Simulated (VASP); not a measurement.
## MgSn6N: single point with PBE

The system is MgSn6N.

```xyz
8
Lattice="7.0511 0.0000 0.0000 -3.5255 6.1064 0.0000 0.0000 0.0000 4.8090" Properties=species:S:1:pos:R:3 pbc="T T T"
Mg    0.0000    4.0709    2.4045
Sn    4.4187    4.0911    3.6869
Sn    1.2987    1.7812    3.6869
Sn    5.7524    1.7812    1.1221
Sn    2.6323    4.0911    1.1221
Sn    2.1919    0.2341    1.1221
Sn    4.8592    0.2341    3.6869
N     0.0000    0.0000    0.0000
```

- Program: VASP 6.6.1
- Task: single point
- Functional: PBE
- Potentials or basis: VASP PAW PBE potentials, release 64 (Mg, Sn_d, N)
- Cutoff: 520 eV
- k mesh: 6 × 6 × 6
- Occupations: gaussian, width 0.1 eV
- Spin: no spin polarisation
- Dipole correction: no
- Further INCAR settings: ALGO = Normal; EDIFF = 1e-06; NBANDS = 56

- Pressure: 0.0 GPa
- Largest force: 0.008 eV/Å
- Band gap on the k mesh: zero (an odd number of electrons rules out a gap without spin polarisation)

Forces in eV/Å, atoms in the order of the input:
```
Mg   0.000  0.000  0.000
Sn   0.005 -0.006 -0.001
Sn   0.002  0.007 -0.001
Sn  -0.002  0.007  0.001
Sn  -0.005 -0.006  0.001
Sn   0.007 -0.001  0.001
Sn  -0.007 -0.001 -0.001
N    0.000  0.000  0.000
```

Levels at points of the mesh, in eV from the Fermi level:
```csv
k point,band 42,band 43,band 44,band 45,band 46,band 47,band 48,band 49,band 50,band 51
"(0.00, 0.00, 0.00)",-1.86,-1.23,0.22,0.22,0.78,0.78,1.04,1.04,1.89,1.89
"(0.50, 0.00, 0.00)",-1.54,-1.11,-1.01,-0.70,-0.09,0.23,1.11,1.69,2.33,2.45
"(0.00, 0.00, 0.50)",-3.07,-1.79,-1.54,-0.17,-0.17,0.95,1.13,2.79,2.79,3.05
"(0.50, 0.00, 0.50)",-1.82,-1.41,-1.38,-0.74,0.31,0.64,1.15,1.40,1.86,2.47
```

It took 4.5 min on 1 thread of AMD EPYC 9R45 (Zen 5), on a shared host, peak memory 0.48 GiB.

Caveat: spin-orbit coupling is left out, which moves the levels of the heavy elements.
